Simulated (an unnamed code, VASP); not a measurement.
**Two plane-wave programs on SrMg**

```
CELL_PARAMETERS angstrom
0.00000 3.49951 3.49951
3.49951 0.00000 3.49951
3.49951 3.49951 0.00000
ATOMIC_POSITIONS crystal
Sr 0.51000 0.50000 0.50000
Mg 0.00000 0.00000 0.00000
```

Alike in both runs: task single point; functional LDA; k mesh 4 × 4 × 4; occupations fermi-dirac, width 0.15 eV; no spin polarisation.

```csv
,VASP,unnamed code
version,VASP 6.6.1,unnamed code
potentials or method,"VASP PAW LDA potentials, release 64 (Sr_sv, Mg)","plane waves, PAW"
plane-wave cutoff (eV),520,420
valence electrons in the cell,12,20
```

```tsv
	VASP	unnamed code	unnamed code less VASP
gap on the k mesh at the Fermi level (eV)	none	none	-
rms of the force components (eV/Å)	0.049	0.048	-0.0009
```

LDA's correlation is that of Perdew and Zunger in VASP and of Perdew and Wang (1992) in the unnamed code. Atom by atom the forces differ by 0.001 eV/Å (rms over components). A gap of «none» marks a metal or a gap that the smearing closes. VASP's potentials hold 12 valence electrons a cell and the unnamed code's 20, so a difference there can come from the potentials and not from the codes. The unnamed code's warnings: force scf threshold loose.

The k mesh is coarse, so the values compare programs but aren't converged.
